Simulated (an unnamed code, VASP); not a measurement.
# Two plane-wave programs on MnSb

Contents of INCAR:

```
SYSTEM = MnSb
PREC = Accurate
ENCUT = 680
EDIFF = 1E-6
ISMEAR = -1
SIGMA = 0.05
LREAL = .FALSE.
LASPH = .TRUE.
NELM = 200
ALGO = Normal
ISIF = 2
LWAVE = .FALSE.
LCHARG = .TRUE.
ISPIN = 2
MAGMOM = 0 0 4 4
LORBIT = 11
LMAXMIX = 4
LDAU = .TRUE.
LDAUTYPE = 2
LDAUL = -1 2
LDAUU = 0 4.5
LDAUJ = 0 0
LDAUPRINT = 1
LELF = .TRUE.
LVHAR = .TRUE.
NBANDS = 42
GGA_COMPAT = .FALSE.
```

File KPOINTS:

```
Automatic mesh
0
G
  7 7 5
  0 0 0
```

File POSCAR:

```
MnSb
1.0
    4.1500000000      0.0000000000      0.0000000000
   -2.0750000000      3.5940054257      0.0000000000
    0.0000000000      0.0000000000      5.7800000000
Sb Mn
2 2
Direct
    0.6666666667      0.3333333333      0.7500000000
    0.3333333333      0.6666666667      0.2500000000
    0.0000000000      0.0000000000      0.5000000000
    0.0000000000      0.0000000000      0.0000000000
```

Contents of input.yaml:

```yaml
crystal:
  lattice:
    - [4.15, 0.0, 0.0]
    - [-2.075, 3.5940054257, 0.0]
    - [0.0, 0.0, 5.78]
  atoms:
    - { symbol: Sb, position: [0.6666666667, 0.3333333333, 0.75] }
    - { symbol: Sb, position: [0.3333333333, 0.6666666667, 0.25] }
    - { symbol: Mn, position: [0.0, 0.0, 0.5], spin: 4.0 }
    - { symbol: Mn, position: [0.0, 0.0, 0.0], spin: 4.0 }
hamiltonian:
  xc: lda
  pseudopotentials: { kind: paw }
  hubbard: { sites: [{ species: Mn, l: d, u_eff: 4.5 }] }
magnetization:
  spin_polarized: true
kpoints:
  mp_grid: { grid: [7, 7, 5] }
  band_path:
    path:
      - [[0.0, 0.0, 0.0], [0.5, 0.0, 0.0], [0.3333333333, 0.3333333333, 0.0], [0.0, 0.0, 0.0], [0.0, 0.0, 0.5], [0.5, 0.0, 0.5], [0.3333333333, 0.3333333333, 0.5], [0.0, 0.0, 0.5]]
      - [[0.5, 0.0, 0.5], [0.5, 0.0, 0.0]]
      - [[0.3333333333, 0.3333333333, 0.0], [0.3333333333, 0.3333333333, 0.5]]
    npoints: 14
scf:
  occupations: { method: fermi_dirac, width: 0.05 }
  n_extra_bands: 10
output:
  forces: true
  stress: true
  eigenvalues: true
  fatbands: false
```

Alike in both runs: functional LDA; k mesh 7 × 7 × 5; occupations fermi-dirac, width 0.05 eV; collinear spin; Hubbard terms Mn d U = 4.5 eV.

```csv
,VASP,unnamed code
version,VASP 6.6.1,unnamed code
potentials or method,"VASP PAW LDA potentials, release 64 (Sb_d_GW, Mn_sv)",unnamed-code PAW
plane-wave cutoff (eV),680,420
valence electrons in the cell,60,60
task,single point,band structure
```

```csv
,VASP,unnamed code,unnamed code less VASP
gap on the k mesh at the Fermi level (eV),none,none,-
pressure (GPa),0.3,2.5,+2.17
"traceless stress, the component that is largest in VASP (GPa)",1.45,1.40,-0.052
net moment per atom (μB),1.99,2.04,+0.052
size of the moment on the site where the two differ most (μB),4.02,4.19,+0.162
```

LDA's correlation is that of Perdew and Zunger in VASP and of Perdew and Wang (1992) in the unnamed code. Site moments also hang on the region over which each program counts them. The programs project onto different local orbitals, so the same U acts differently, and such runs can settle in different states. A gap of «none» marks a metal or a gap that the smearing closes.

Spin-orbit coupling is off throughout. Noted on the unnamed code's run: the magnetic or orbital state may not be the lowest.

Cost of the runs:

- unnamed code: 17 s of wall time on 2 threads of an Arm Neoverse V1, started by `dft run input.yaml --threads 2 --pin off --max-ram 5120MiB --backend cpu --events-out ev --progress --plain --runs-dir out`.

Each time is that of a single run on a host shared with other jobs, which can slow it. A run may also have computed things that aren't shown. The unnamed code was a development build. These times show the scale of the cost.
